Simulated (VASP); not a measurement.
Li2S:

```
S Li
1.0
     0.00000    2.84450    2.84450
     2.84450    0.00000    2.84450
     2.84450    2.84450    0.00000
S Li
1 2
Direct
  0.00000 0.00000 0.00000
  0.75000 0.75000 0.75000
  0.25000 0.25000 0.25000
```

Base run:

| Property | Result |
| --- | --- |
| Program | VASP 6.6.1 |
| Functional | LDA |
| Potentials or basis | VASP PAW LDA potentials, release 64 (S, Li_sv) |
| Cutoff | 750 eV |
| k mesh | 8 × 8 × 8 |
| Occupations | fermi-dirac, width 0.05 eV |
| Spin | no spin polarisation |

Its results: band gap on the k mesh 3.17 eV (least direct gap 4.09 eV); pressure -2.7 GPa.

Question: The run is repeated on the same cell with these changes: functional from LDA to r2SCAN; potentials or basis from VASP PAW LDA potentials, release 64 (S, Li_sv) to VASP PAW PBE potentials, release 64 (S, Li_sv); cutoff from 750 eV to 830 eV. What comes out?

Answer: Band gap on the k mesh 3.86 eV (least direct gap 5.06 eV); pressure -0.2 GPa.

Caveats: the PAW data sets were made with another functional, which shifts forces and pressure a little (at least some runs).

A k mesh can miss the band edges.

Wall times with 3 atoms in the input: LDA single point, 27 s; r2SCAN single point, 3.6 min. They ran on one MPI rank of AMD EPYC 7R13 (Zen 3). Launch command: `mpirun -np 1 vasp_std > vasp.out`. Each time covers all that its run computed. The hosts were shared with other jobs.
